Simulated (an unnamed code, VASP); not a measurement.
**One calculation of Si3Pb, two programs**

Contents of INCAR:

```
PREC = Accurate
ENCUT = 600
EDIFF = 1E-7
ISMEAR = 0
SIGMA = 0.1
LREAL = False
LASPH = True
NELM = 100
ALGO = Normal
ISIF = 3
LWAVE = False
LCHARG = False
GGA = PE
IBRION = 2
NSW = 100
EDIFFG = -0.01
```

File KPOINTS:

```
Automatic mesh
0
Gamma
  6 6 10
```

POSCAR

```
Si3Pb
1.0
    7.3186842976      0.0000000000      0.0000000000
   -3.6593421488      6.3381665240      0.0000000000
    0.0000000000      0.0000000000      3.6302853578
Si Pb
6 2
Direct
    0.8637466701      0.7274933402      0.2500000000
    0.1362533299      0.8637466701      0.7500000000
    0.2725066598      0.1362533299      0.2500000000
    0.1362533299      0.2725066598      0.7500000000
    0.8637466701      0.1362533299      0.2500000000
    0.7274933402      0.8637466701      0.7500000000
    0.3333333333      0.6666666667      0.2500000000
    0.6666666667      0.3333333333      0.7500000000
```

Input for the unnamed code:

```yaml
crystal:
  lattice:
    - [7.3186842976, 0.0, 0.0]
    - [-3.6593421488, 6.338166524, 0.0]
    - [0.0, 0.0, 3.6302853578]
  atoms:
    - { symbol: Si, position: [0.8637466701, 0.7274933402, 0.25] }
    - { symbol: Si, position: [0.1362533299, 0.8637466701, 0.75] }
    - { symbol: Si, position: [0.2725066598, 0.1362533299, 0.25] }
    - { symbol: Si, position: [0.1362533299, 0.2725066598, 0.75] }
    - { symbol: Si, position: [0.8637466701, 0.1362533299, 0.25] }
    - { symbol: Si, position: [0.7274933402, 0.8637466701, 0.75] }
    - { symbol: Pb, position: [0.3333333333, 0.6666666667, 0.25] }
    - { symbol: Pb, position: [0.6666666667, 0.3333333333, 0.75] }
basis:
  ecutwfc: 420
kpoints:
  mp_grid: { grid: [6, 6, 10] }
hamiltonian:
  xc: pbe
scf:
  occupations: { method: gaussian, width: 0.1 }
output:
  forces: true
  stress: true
  eigenvalues: true
relax:
  adjacent_minimum: "off"
  f_tol: 0.01
  max_steps: 80
  cell: { stress_tol: 0.05 }
```

Alike in both runs: task relaxation of cell and atoms; functional PBE; k mesh 6 × 6 × 10; occupations gaussian, width 0.1 eV; no spin polarisation.

|  | VASP | unnamed code |
| --- | --- | --- |
| version | VASP 6.6.1 | unnamed code |
| potentials or method | VASP PAW PBE potentials, release 64 (Si, Pb_d) | scalar-relativistic, plane waves, PAW |
| plane-wave cutoff (eV) | 600 | 420 |
| valence electrons in the cell | 52 | 52 |

```csv
,VASP,unnamed code,unnamed code less VASP
"gap on the k mesh at the Fermi level, each at its own relaxed structure (eV)",none,none,-
relaxed volume (Å³/atom),21.06,21.07,+0.014
relaxed length of the cell vector where the two differ most in proportion (Å),7.360,7.363,+0.0032
```

A gap of «none» marks a metal or a gap that the smearing closes.

Neither program's run includes spin-orbit coupling.

Time and hardware:

- unnamed code: 97 s of wall time on 1 thread of an Arm Neoverse V2, started by `dft run input.yaml --threads 1 --pin off --max-ram 2560MiB --backend cpu --events-out ev --progress --plain --runs-dir out`.

Each run was timed once on a host shared with other jobs, which can slow it. The unnamed code's time covers its whole relaxation, of 7 steps. The unnamed code was a development build.
